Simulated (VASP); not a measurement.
Crystal: Li16HF15.

```
F H Li
1.0
     8.01187    0.00000    0.00000
     0.00000    8.01187    0.00000
     0.00000    0.00000    8.01187
F H Li
30 2 32
Direct
  0.24781 0.99953 0.00526
  0.24753 0.00183 0.50123
  0.24888 0.50080 0.99545
  0.24798 0.50145 0.50081
  0.75362 0.99830 0.99974
  0.74838 0.00239 0.50112
  0.75023 0.49669 0.00171
  0.74914 0.49904 0.50355
  0.00196 0.25096 0.00221
  0.00162 0.24924 0.49825
  0.00175 0.75108 0.99604
  0.99886 0.74669 0.49957
  0.49630 0.24697 0.50038
  0.49990 0.75463 0.00098
  0.50204 0.74569 0.49838
  0.00479 0.99759 0.25397
  0.99877 0.99900 0.75091
  0.99989 0.50125 0.24819
  0.99941 0.50452 0.74901
  0.49222 0.00191 0.25004
  0.50192 0.99927 0.74660
  0.50029 0.50251 0.24903
  0.50131 0.50284 0.74869
  0.24837 0.24683 0.24860
  0.24777 0.25324 0.75202
  0.24902 0.75167 0.25205
  0.25338 0.74725 0.74806
  0.74799 0.24800 0.75129
  0.74935 0.75448 0.24516
  0.75192 0.74611 0.75096
  0.50028 0.24821 0.99445
  0.74983 0.25124 0.24888
  0.00217 0.00145 0.99967
  0.00429 0.99821 0.49857
  0.99573 0.50458 0.99982
  0.99750 0.49929 0.50312
  0.49949 0.00108 0.00022
  0.49970 0.00342 0.49691
  0.50405 0.50460 0.99898
  0.49577 0.49949 0.49710
  0.25377 0.25076 0.99868
  0.25148 0.25076 0.49988
  0.25433 0.75533 0.99971
  0.24753 0.75176 0.49823
  0.75073 0.24618 0.00146
  0.74957 0.25259 0.49896
  0.74804 0.74829 0.00089
  0.75387 0.75011 0.50497
  0.24838 0.99802 0.24880
  0.24897 0.00137 0.75235
  0.24812 0.49957 0.25062
  0.24595 0.49556 0.75235
  0.75361 0.99967 0.25099
  0.75620 0.00274 0.75192
  0.74952 0.49845 0.25460
  0.75399 0.50152 0.74879
  0.99953 0.25519 0.24835
  0.99780 0.25281 0.74908
  0.99775 0.75405 0.25560
  0.00396 0.74697 0.74886
  0.50379 0.25125 0.24869
  0.49843 0.25219 0.74835
  0.50145 0.75004 0.24914
  0.49927 0.74775 0.75118
```

```yaml
Program: VASP 6.6.1
Task: relaxation of volume and atoms at fixed shape
Functional: PBEsol
Potentials_or_basis: VASP PAW PBE potentials, release 64 (F, H, Li_sv)
Cutoff: 600 eV
k_mesh: 1 × 1 × 1, shifted
Occupations: fermi-dirac, width 0.05 eV
Spin: no spin polarisation
```

At the start: pressure -0.3 GPa; volume 8.04 Å³/atom.

Question: Where does the relaxation end?

Answer: Over 6 steps the energy falls by 3.2 meV/atom and the volume is 8.00 Å³/atom (-0.5 %); space group P1 (No. 1, to 0.1 Å) before, Cmmm (No. 65, to 0.1 Å).

Step by step:
```csv
step,energy change (eV),largest force (eV/Å),pressure (GPa),volume (Å³)
1,0.0000,0.3701,-0.26,514.28
2,-0.1019,0.2367,-0.18,513.30
3,-0.1669,0.1575,0.02,511.65
4,-0.1870,0.0938,0.02,511.55
5,-0.1999,0.0565,0.05,511.37
6,-0.2030,0.0293,0.01,511.69
```

Final structure:
```
F H Li
1.0
     7.99836    0.00000    0.00000
     0.00000    7.99836    0.00000
     0.00000    0.00000    7.99836
F H Li
30 2 32
Direct
  0.25031 0.00068 0.99973
  0.25040 0.00010 0.49991
  0.25028 0.50098 0.00023
  0.24953 0.50000 0.49986
  0.75083 0.00030 0.00020
  0.75015 0.00025 0.50034
  0.75007 0.50084 0.00007
  0.74948 0.49985 0.49987
  0.00020 0.25062 0.00022
  0.99988 0.25044 0.49975
  0.00068 0.75051 0.00028
  0.99983 0.75031 0.50073
  0.49947 0.25069 0.49973
  0.50050 0.75070 0.99974
  0.50026 0.75050 0.49970
  0.00050 0.00079 0.25013
  0.00042 0.00039 0.75001
  0.99952 0.50084 0.24991
  0.99990 0.49981 0.75065
  0.50003 0.00055 0.25004
  0.50060 0.00027 0.74963
  0.49961 0.50034 0.24941
  0.49992 0.50011 0.74978
  0.24973 0.25102 0.24947
  0.24993 0.25033 0.74993
  0.24997 0.75041 0.25018
  0.25050 0.75005 0.74968
  0.75039 0.25000 0.74983
  0.75021 0.75032 0.25050
  0.75022 0.75043 0.75049
  0.50080 0.24978 0.99933
  0.74931 0.24992 0.24946
  0.00060 0.00051 0.00047
  0.00003 0.00091 0.50046
  0.99932 0.50113 0.00063
  0.99947 0.49979 0.49978
  0.50092 0.00028 0.99976
  0.50016 0.00064 0.49966
  0.50097 0.50141 0.99994
  0.49910 0.50005 0.49921
  0.24956 0.25109 0.99978
  0.24933 0.25025 0.49972
  0.25070 0.75052 0.00018
  0.25005 0.74980 0.50001
  0.75121 0.24999 0.99949
  0.74972 0.24988 0.50070
  0.75067 0.75071 0.99998
  0.75014 0.75031 0.50129
  0.25000 0.00067 0.24998
  0.25063 0.00089 0.75038
  0.24978 0.50085 0.24900
  0.24992 0.49980 0.75060
  0.75045 0.99987 0.25033
  0.75054 0.00015 0.75040
  0.74916 0.50094 0.25044
  0.74959 0.49956 0.75035
  0.00086 0.25118 0.24960
  0.99996 0.25037 0.75038
  0.99961 0.75024 0.25058
  0.00135 0.75031 0.75005
  0.49924 0.25059 0.24971
  0.50008 0.25028 0.74862
  0.50049 0.75077 0.25005
  0.50023 0.75047 0.74915
```

Caveat: the cutoff is under 1.25 times the usual one of these potentials, so pressure, stress and relaxed cells hold a basis-set (Pulay) error; the PAW data sets were made with another functional, which shifts forces and pressure a little.

Run time: the PBEsol cell relaxation behind this (64 atoms in its input) needed 1.8 h of wall time on one MPI rank of Intel Xeon 8259CL. Command: `mpirun -np 1 vasp_std > vasp.out`. The host was shared, so the time is rough.
